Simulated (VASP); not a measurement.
# ZrGa14As16 (a cell with a defect) in VASP: single point with HSE06

Aim: the single point of ZrGa14As16 (a cell with a defect) with HSE06.

Everything below comes from runs of VASP 6.6.1. Logs are shortened: lines on timing, memory, paths and dates and some standing lists are left out, and cuts for length are marked.

**1. The cell of the first run**

The cell holds a defect, 31 atoms: a = 9.812 Å, b = 9.812 Å, c = 9.812 Å, α = 109.47°, β = 109.47°, γ = 109.47°.

**2. Single point, HSE06**

Contents of POSCAR:

```
ZrGa14As16
1.0
   -5.6649742000      5.6649742000     -5.6649742000
    5.6649742000      5.6649742000      5.6649742000
    5.6649742000     -5.6649742000     -5.6649742000
Zr Ga As
1 14 16
Direct
    0.2441781800      0.2433151500      0.4778337300
   -0.0047233600      0.2322680300      0.7446158100
   -0.0035591500      0.5001407300      0.4919253700
   -0.0091269300      0.7352464500      0.2231929100
    0.2331081800     -0.0055749600      0.7446079000
    0.2495620300      0.4935491800      0.2440400100
    0.2311412100      0.7409263100     -0.0101588700
    0.5009977900     -0.0044080400      0.4919473200
    0.4944122300      0.2487299400      0.2440803700
    0.4974920800      0.4966352700     -0.0057493600
    0.5091019000      0.7649850600      0.7558082400
    0.7361238700     -0.0099741200      0.2231963100
    0.7417369500      0.2302731600     -0.0101765300
    0.7658256000      0.5082457600      0.7557974600
    0.7620220300      0.7611857500      0.5038890200
   -0.0040785000     -0.0049213600      0.7744940300
   -0.0165901400      0.2422335700      0.4898063800
   -0.0068233400      0.4898413300      0.2369122200
   -0.0016223800      0.7755624600     -0.0071404200
    0.2430663800     -0.0174767500      0.4897942300
    0.2274447600      0.2265940100      0.2071068200
    0.2449047000      0.4955088600     -0.0091977100
    0.2478366500      0.7469923000      0.7452815100
    0.4907288500     -0.0076445800      0.2369422100
    0.4963420500      0.2440485400     -0.0091933600
    0.5065536100      0.5057016100      0.7473706700
    0.5011146000      0.7467062000      0.4940869200
    0.7764192500     -0.0024682400     -0.0071597100
    0.7478379600      0.2469922800      0.7452847400
    0.7475733800      0.5002877900      0.4941007700
    0.7482499700      0.7473955700      0.2433104400
```

Contents of INCAR.step1:

```
ALGO = Normal ; EDIFF = 1E-5
ENCUT = 400 ; GGA = PE
GGA_COMPAT = False ; ISIF = 2
ISMEAR = -1 ; LASPH = True
LCHARG = False ; LREAL = Auto
LWAVE = True ; NBANDS = 158
NELECT = 276.0 ; NELM = 120
PREC = Accurate ; SIGMA = 0.01
```

Contents of INCAR.step2:

```
ALGO = Normal ; EDIFF = 1E-6
ENCUT = 400 ; GGA = PE
GGA_COMPAT = False ; HFSCREEN = 0.2079
ISIF = 2 ; ISMEAR = -1
ISTART = 1 ; LASPH = True
LCHARG = False ; LHFCALC = True
LREAL = Auto ; LWAVE = False
NBANDS = 158 ; NELECT = 276.0
NELM = 120 ; PREC = Accurate
PRECFOCK = Fast ; SIGMA = 0.01
```

Contents of KPOINTS:

```
Automatic mesh
0
Gamma
  1 1 1
  0.25 0.25 0.25
```

Potentials or basis: VASP PAW PBE potentials, release 64 (Zr_sv, Ga_d, As).

Command:

```console
> cat potpaw_PBE.64/Zr_sv/POTCAR potpaw_PBE.64/Ga_d/POTCAR potpaw_PBE.64/As/POTCAR > POTCAR
> cp INCAR.step1 INCAR
> mpirun -np 1 vasp_std > vasp.out
> cp INCAR.step2 INCAR
> mpirun -np 1 vasp_std > vasp.out
```

OUTCAR:

```text
EDIFF = 1E-6
   ENCUT = 400
   GGA = PE
   HFSCREEN = 0.2079
   ISIF = 2
   ISMEAR = -1
   ISTART = 1
   LASPH = True
   LHFCALC = True
   LREAL = Auto
   NELECT = 276.0
   NELM = 120
   PREC = Accurate
   PRECFOCK = Fast

 ion  position               nearest neighbor table
   1  0.244  0.243  0.478-  21 2.55  17 2.60  20 2.60  26 2.60
   2  0.995  0.232  0.745-  16 2.44  29 2.48  22 2.49  17 2.50
   3  0.996  0.500  0.492-  30 2.45  23 2.46  18 2.46  17 2.48
   4  0.991  0.735  0.223-  19 2.44  18 2.46  31 2.49  20 2.51
   5  0.233  0.994  0.745-  16 2.44  23 2.48  25 2.49  20 2.50
   6  0.250  0.494  0.244-  21 2.44  27 2.47  22 2.48  18 2.48
   7  0.231  0.741  0.990-  19 2.43  22 2.46  23 2.48  24 2.48
   8  0.501  0.996  0.492-  27 2.45  29 2.46  24 2.46  20 2.48
   9  0.494  0.249  0.244-  21 2.44  30 2.47  25 2.48  24 2.48
  10  0.497  0.497  0.994-  31 2.45  25 2.46  22 2.46  26 2.48
  11  0.509  0.765  0.756-  28 2.43  23 2.47  27 2.49  26 2.51
  12  0.736  0.990  0.223-  28 2.44  24 2.46  31 2.49  17 2.51
  13  0.742  0.230  0.990-  28 2.43  25 2.46  29 2.48  18 2.48
  14  0.766  0.508  0.756-  19 2.43  29 2.47  30 2.49  26 2.51
  15  0.762  0.761  0.504-  16 2.44  31 2.47  27 2.48  30 2.48
  16  0.996  0.995  0.774-  15 2.44   2 2.44   5 2.44
  17  0.983  0.242  0.490-   3 2.48   2 2.50  12 2.51   1 2.60
  18  0.993  0.490  0.237-   3 2.46   4 2.46   6 2.48  13 2.48
  19  0.998  0.776  0.993-   7 2.43  14 2.43   4 2.44
  20  0.243  0.983  0.490-   8 2.48   5 2.50   4 2.51   1 2.60
  21  0.227  0.227  0.207-   9 2.44   6 2.44   1 2.55
  22  0.245  0.496  0.991-   7 2.46  10 2.46   6 2.48   2 2.49
  23  0.248  0.747  0.745-   3 2.46  11 2.47   7 2.48   5 2.48
  24  0.491  0.992  0.237-   8 2.46  12 2.46   9 2.48   7 2.48
  25  0.496  0.244  0.991-  13 2.46  10 2.46   9 2.48   5 2.49
  26  0.507  0.506  0.747-  10 2.48  14 2.51  11 2.51   1 2.60
  27  0.501  0.747  0.494-   8 2.45   6 2.47  15 2.48  11 2.49
  28  0.776  0.998  0.993-  13 2.43  11 2.43  12 2.44
  29  0.748  0.247  0.745-   8 2.46  14 2.47  13 2.48   2 2.48
  30  0.748  0.500  0.494-   3 2.45   9 2.47  15 2.48  14 2.49
  31  0.748  0.747  0.243-  10 2.45  15 2.47  12 2.49   4 2.49

  LATTYP: Found a body centered cubic cell.
 ALAT       =    11.3299484000

  Lattice vectors:

 A1 = (  -5.6649742000,   5.6649742000,  -5.6649742000)
 A2 = (   5.6649742000,   5.6649742000,   5.6649742000)
 A3 = (   5.6649742000,  -5.6649742000,  -5.6649742000)

Analysis of symmetry for initial positions (statically):
=====================================================================
 Subroutine PRICEL returns:
 Original cell was already a primitive cell.

 Routine SETGRP: Setting up the symmetry group for a
 body centered cubic supercell.

 Subroutine GETGRP returns: Found  1 space group operations
 (whereof  1 operations were pure point group operations)
 out of a pool of 48 trial point group operations.

The static configuration has the point symmetry C_1 .

Analysis of symmetry for dynamics (positions and initial velocities):
=====================================================================
 Subroutine PRICEL returns:
 Original cell was already a primitive cell.

 Routine SETGRP: Setting up the symmetry group for a
 body centered cubic supercell.

 Subroutine GETGRP returns: Found  1 space group operations
 (whereof  1 operations were pure point group operations)
 out of a pool of 48 trial point group operations.

The dynamic configuration has the point symmetry C_1 .

 Subroutine INISYM returns: Found  1 space group operations
 (whereof  1 operations are pure point group operations),
 and found     1 'primitive' translations

----------------------------------------------------------------------------------------

                                     Primitive cell

  volume of cell :     727.1999

  direct lattice vectors                    reciprocal lattice vectors
    -5.664974200  5.664974200 -5.664974200     0.000000000  0.088261655 -0.088261655
     5.664974200  5.664974200  5.664974200     0.088261655  0.088261655  0.000000000
     5.664974200 -5.664974200 -5.664974200     0.088261655  0.000000000 -0.088261655

  length of vectors
     9.812023138  9.812023138  9.812023138     0.124820830  0.124820830  0.124820830

  position of ions in fractional coordinates (direct lattice)
     0.244178180  0.243315150  0.477833730
     0.995276640  0.232268030  0.744615810
     0.996440850  0.500140730  0.491925370
     0.990873070  0.735246450  0.223192910
     0.233108180  0.994425040  0.744607900
     0.249562030  0.493549180  0.244040010
[... 23 lines left out ...]
     0.747573380  0.500287790  0.494100770
     0.748249970  0.747395570  0.243310440

  ion indices of the primitive-cell ions
   primitive index   ion index
                 1           1
                 2           2
                 3           3
                 4           4
                 5           5
                 6           6
[... 23 lines left out ...]
                30          30
                31          31

----------------------------------------------------------------------------------------

 KPOINTS: Automatic mesh

Automatic generation of k-mesh.
 Grid dimensions read from file:
 generate k-points for:    1    1    1

 Generating k-lattice:

  Cartesian coordinates                     Fractional coordinates (reciprocal lattice)
     0.000000000  0.088261655 -0.088261655     1.000000000  0.000000000  0.000000000
     0.088261655  0.088261655  0.000000000     0.000000000  1.000000000  0.000000000
     0.088261655  0.000000000 -0.088261655     0.000000000  0.000000000  1.000000000

  Length of vectors
     0.124820830  0.124820830  0.124820830

  Shift w.r.t. Gamma in fractional coordinates (k-lattice)
     0.250000000  0.250000000  0.250000000

 Subroutine IBZKPT returns following result:
 ===========================================

 Found      1 irreducible k-points:

 Following reciprocal coordinates:
            Coordinates               Weight
  0.250000  0.250000  0.250000      2.000000
   k-points           NKPTS =      1   k-points in BZ     NKDIM =      2   number of bands    NBANDS=    158
   number of dos      NEDOS =    301   number of ions     NIONS =     31
   total plane-waves  NPLWV = 262144
   dimension x,y,z NGX =    64 NGY =   64 NGZ =   64
   dimension x,y,z NGXF=   128 NGYF=  128 NGZF=  128
   ions per type =               1  14  16
   NGX,Y,Z   is equivalent  to a cutoff of  10.84, 10.84, 10.84 a.u.
   NGXF,Y,Z  is equivalent  to a cutoff of  21.69, 21.69, 21.69 a.u.
 SYSTEM =  unknown system
   PREC   = accura    normal or accurate (medium, high low for compatibility)
   ISTART =      1    job   : 0-new  1-cont  2-samecut
   ICHARG =      0    charge: 1-file 2-atom 10-const
   ISPIN  =      1    spin polarized calculation?
   LNONCOLLINEAR =      F non collinear calculations
   LSORBIT =      F    spin-orbit coupling
   LASPH  =      T    aspherical Exc in radial PAW
   ENCUT  =  400.0 eV  29.40 Ry    5.42 a.u.  16.00 16.00 16.00*2*pi/ulx,y,z
   NELM   =    120;   NELMIN=  2; NELMDL=  0     # of ELM steps
   EDIFF  = 0.1E-05   stopping-criterion for ELM
   LREAL  =      T    real-space projection
   EDIFFG = 0.1E-04   stopping-criterion for IOM
   NSW    =      0    number of steps for IOM
   IBRION =     -1    ionic relax: 0-MD 1-quasi-New 2-CG
   NFREE  =      0    steps in history (QN), initial steepest desc. (CG)
   ISIF   =      2    stress and relaxation
   ISYM   =      3    0-nonsym 1-usesym 2-fastsym
   POTIM  = 0.5000    time-step for ionic-motion
   TEBEG  =    0.0;   TEEND  =   0.0 temperature during run
   PSTRESS=    0.0 pullay stress
   NELECT =     276.0000    total number of electrons
   NUPDOWN=      -1.0000    fix difference up-down
   EMIN   =  10.00;   EMAX   =-10.00  energy-range for DOS
   EFERMI =   0.00;   METHOD = LEGACY
   ISMEAR =    -1;   SIGMA  =   0.01  broadening in eV -4-tet -1-fermi 0-gaus
   EFERMI_NEDOS =   21; number of points for ismear=-14 and -15
   IALGO  =     38    algorithm
   IMIX   =      1    mixing-type and parameters
     AMIX     =   0.40;   BMIX     =  1.00
     AMIX_MAG =   1.60;   BMIX_MAG =  1.00
  volume/ion in A,a.u.               =      23.46       158.30
  Fermi-wavevector in a.u.,A,eV,Ry     =   1.185295  2.239883 19.115167  1.404925
  Thomas-Fermi vector in A             =   2.321492
   LORBIT       =      0    0 simple, 1 ext, 2 COOP (PROOUT), +10 PAW based schemes
   GGA     = PE    functional components
   LHFCALC =     T    Hartree Fock is set to
   PRECFOCK=fast      Normal, Fast or Accurate (Low or Medium for compatibility)
   ENCUT4O =  -1.0   cutoff for four orbital integrals eV
   NKREDX  =     1    reduce k-point grid by
   NKREDY  =     1    reduce k-point grid by
   NKREDZ  =     1    reduce k-point grid by
   AEXX    =    0.2500 exact exchange contribution
   HFSCREEN=    0.2079 screening length (either q_TF or 0.3 A-1)
   HFSCREENC=   0.2079 screening length for correlation (either q_TF or 0.3 A-1)
   ENCUTFOCK=  -1.0 apply spherical cutoff to Coloumb kernel
   IVDW    =     0    specifies the selected vdW correction
   LEPSILON=     F    determine dielectric tensor
   LRPA    =     F    only Hartree local field effects (RPA)
 non-spin polarized calculation
  energy-cutoff  :      400.00
  volume of cell :      727.20
 maximum number of plane-waves:     13172
 NGX is ok and might be reduce to    64
  NGX = 36; NGY = 36; NGZ = 36

 number of electron     275.9999999 magnetization

 Free energy of the ion-electron system (eV)
  ---------------------------------------------------
  ext. energy  EPLUGINS =         0.00000000
  ---------------------------------------------------
  free energy    TOTEN  =      -148.67019734 eV

  energy without entropy =     -148.67019734  energy(sigma->0) =     -148.67019734

 E-fermi :   3.5941     XC(G=0):  -7.9251

 val. band max:        3.3032658935   @ k =   0.2500   0.2500   0.2500
 cond. band min:       4.9338320878   @ k =   0.2500   0.2500   0.2500
 fundamental gap:      1.6305661943
 Fermi energy:         3.5940688123

 k-point     1 :       0.2500    0.2500    0.2500
  band No.  band energies     occupation
      1     -49.2959      2.00000
      2     -26.0594      2.00000
      3     -26.0149      2.00000
      4     -25.9411      2.00000
      5     -14.1444      2.00000
      6     -14.1441      2.00000
[... 142 lines left out ...]
    149       6.2664      0.00000
    150       6.2842      0.00000
 [bands above 150 left out]

------------------------ aborting loop because EDIFF is reached ----------------------------------------

  FORCE on cell =-STRESS in cart. coord.  units (eV):
  Direction    XX          YY          ZZ          XY          YZ          ZX
  --------------------------------------------------------------------------------------
  -------------------------------------------------------------------------------------
  Total       17.7413588     18.3785351     17.7426623      0.5340178     -0.5259304      1.3205339
  in kB       39.0880191     40.4918550     39.0908909      1.1765558     -1.1587375      2.9094194
  external PRESSURE =      39.5569216 kB  Pullay stress =       0.0000000 kB

 VOLUME and BASIS-vectors are now :
 -----------------------------------------------------------------------------
  energy-cutoff  :      400.00
  volume of cell :      727.20
      direct lattice vectors                 reciprocal lattice vectors
    -5.664974200  5.664974200 -5.664974200     0.000000000  0.088261655 -0.088261655
     5.664974200  5.664974200  5.664974200     0.088261655  0.088261655  0.000000000
     5.664974200 -5.664974200 -5.664974200     0.088261655  0.000000000 -0.088261655

 POSITION                                       TOTAL-FORCE (eV/Angst)
 -----------------------------------------------------------------------------------
      2.70203      0.05472     -2.71180        -0.073785      0.057248      0.073653
     -0.10419      2.73578     -8.54065         0.011992     -0.048343     -0.039242
     -0.02478      5.69135     -5.59827         0.008829     -0.009208      0.012681
     -0.18374      8.51404     -2.71250        -0.008250      0.022934      0.029693
      8.53102      2.73576      0.09466         0.039127     -0.048838     -0.012103
      2.76466      2.82723     -0.00030        -0.016535     -0.006473      0.001825
[... 23 lines left out ...]
      1.39820      4.27003     -4.19993        -0.023310      0.003477     -0.023432
      1.37351      7.09445     -1.38319        -0.029177      0.018111      0.027596
 -----------------------------------------------------------------------------------
    total drift:                               -0.051272      0.031764      0.045697

  FREE ENERGIE OF THE ION-ELECTRON SYSTEM (eV)
  ---------------------------------------------------
  free  energy   TOTEN  =      -148.6701973405 eV

  energy  without entropy=     -148.6701973405  energy(sigma->0) =     -148.67019734
```

Run time: 75 min. Hardware: 1 thread of Intel Xeon 8259CL, shared host; peak memory 0.85 GiB.

Results:

- Free energy: -148.6702 eV
- Largest force: 0.341 eV/Å

Forces on the atoms (eV/Å):
```
Zr  -0.074  0.057  0.074
Ga   0.012 -0.048 -0.039
Ga   0.009 -0.009  0.013
Ga  -0.008  0.023  0.030
Ga   0.039 -0.049 -0.012
Ga  -0.017 -0.006  0.002
Ga   0.029  0.012  0.010
Ga  -0.013 -0.009 -0.008
Ga  -0.002 -0.006  0.017
Ga   0.011 -0.022 -0.010
Ga   0.001  0.023 -0.022
Ga  -0.030  0.023  0.009
Ga  -0.010  0.013 -0.029
Ga   0.024  0.023 -0.001
Ga   0.015 -0.017 -0.015
As  -0.193  0.206  0.191
As   0.059 -0.016  0.059
As   0.034  0.018 -0.039
As  -0.176 -0.199 -0.173
As  -0.056 -0.013 -0.051
As   0.160  0.112 -0.162
As  -0.029  0.002 -0.010
As  -0.015 -0.003  0.031
As   0.037  0.017 -0.036
As   0.011  0.003  0.023
As   0.068  0.041 -0.065
As   0.026  0.003  0.026
As   0.175 -0.197  0.175
As  -0.036 -0.003  0.010
As  -0.023  0.003 -0.023
As  -0.029  0.018  0.028
```

Caveat: the k points lie up to 0.78 Å⁻¹ apart; the cell carries a net charge on a neutralising background, which shifts energy and pressure; the cell is charged against a uniform background, so pressure and absolute levels hang on convention; the PAW data sets were made with another functional, which shifts forces and pressure a little.
